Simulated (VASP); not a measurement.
Runs of VASP 6.6.1 on PbS. The structure is that of space group Pm-3m (No. 221), or close to it. The cells are those of the table. 

| task | level | potentials or basis | cell | k mesh | cutoff (eV) | smearing | grid for exact exchange (PRECFOCK) | share of exact exchange | screening parameter | gap on the mesh (eV) | pressure (GPa) | relaxed volume (Å³/atom) |
| --- | --- | --- | --- | --- | --- | --- | --- | --- | --- | --- | --- | --- |
| single point | revPBE | VASP PAW PBE potentials, release 64 (Pb_d, S) | a = 3.688 Å, 2 atoms | 7 × 7 × 7 | 520 | fermi-dirac 0.05 eV | - | - | - | 0.22 | -0.1 | - |
| relaxation of cell and atoms | PBEsol+D3(BJ) | VASP PAW PBE potentials, release 64 (Pb_d, S) | relaxed from a = 3.654 Å, 2 atoms | 7 × 7 × 7 | 600 | fermi-dirac 0.05 eV | - | - | - | none | 0.0 | (a) |
| single point | r2SCAN | VASP PAW PBE potentials, release 64 (Pb_d, S) | a = 3.629 Å, 2 atoms | 7 × 7 × 7 | 550 | fermi-dirac 0.05 eV | - | - | - | (b) | 0.5 | - |
| single point | PBE0 | VASP PAW PBE potentials, release 64 (Pb_d, S) | a = 3.604 Å, 2 atoms | 4 × 4 × 4 | 520 | fermi-dirac 0.05 eV | Normal | - | - | none | -0.4 | - |
| single point | LDA | VASP PAW LDA potentials, release 64 (Pb_d, S) | a = 3.654 Å, 2 atoms | 7 × 7 × 7 | 520 | gaussian 0.05 eV | - | - | - | - | -5.3 | - |
| relaxation of cell and atoms | r2SCAN+D4 | VASP PAW PBE potentials, release 64 (Pb_d, S) | relaxed from a = 3.654 Å, 2 atoms | 7 × 7 × 7 | 600 | fermi-dirac 0.05 eV | - | - | - | 0.26 | 0.0 | (c) |
| single point | RPBE+D3(BJ) | VASP PAW PBE potentials, release 64 (Pb_d, S) | a = 3.341 Å, 2 atoms | 7 × 7 × 7 | 520 | fermi-dirac 0.05 eV | - | - | - | none | -0.2 | - |
| single point | PBE | VASP PAW PBE potentials, release 64 (Pb_d, S) | a = 3.654 Å, 2 atoms | 7 × 7 × 7 | 520 | gaussian 0.018 eV | - | - | - | 0.10 | 0.2 | - |
| relaxation of cell and atoms | BLYP | VASP PAW PBE potentials, release 64 (Pb_d, S) | relaxed from a = 3.654 Å, 2 atoms | 7 × 7 × 7 | 600 | fermi-dirac 0.05 eV | - | - | - | 0.35 | 0.0 | (d) |
| single point | PBEsol-based screened hybrid | VASP PAW PBE potentials, release 64 (Pb_d, S) | a = 3.563 Å, 2 atoms | 4 × 4 × 4 | 520 | fermi-dirac 0.05 eV | Normal | 0.25 | 0.207 1/Å | none | -0.1 | - |
| single point | revPBE+D4 | VASP PAW PBE potentials, release 64 (Pb_d, S) | a = 3.604 Å, 2 atoms | 7 × 7 × 7 | 520 | fermi-dirac 0.05 eV | - | - | - | - | -0.1 | - |
| relaxation of cell and atoms | r2SCAN+rVV10 | VASP PAW PBE potentials, release 64 (Pb_d, S) | relaxed from a = 3.654 Å, 2 atoms | 7 × 7 × 7 | 600 | fermi-dirac 0.05 eV | - | - | - | 0.23 | 0.0 | 23.73 |

Alike in all rows: no spin polarisation.

Q: Estimate the missing entries.

A: (a) 21.89; (b) 0.28; (c) 23.80; (d) 26.38.

Caveats: some runs use coarse meshes; spin-orbit coupling is left out, which moves the levels of the heavy elements; the PAW data sets were made with another functional, which shifts forces and pressure a little (some runs); pairwise dispersion overbinds metals, which lowers pressure and volume (some runs).

A k mesh can miss the band edges, and the runs leave out spin-orbit coupling on Pb.

A gap of «none» marks levels without a gap at the run's occupations.

Time and hardware: 12 timed runs behind this (inputs of 2 atoms) took 6.3 s to 16 min of wall time each (median 26 s), on one MPI rank of various AMD EPYC and Intel Xeon processors. Of these: LDA single point, 6.3 s; revPBE single point, 8.9 s; PBEsol+D3(BJ) cell relaxation, 18 s; RPBE+D3(BJ) single point, 19 s; r2SCAN single point, 35 s; PBE0 single point, 16 min. Launch command: `mpirun -np 1 vasp_std > vasp.out`. Each time covers all that its run computed. The hosts were shared, so the times are rough.
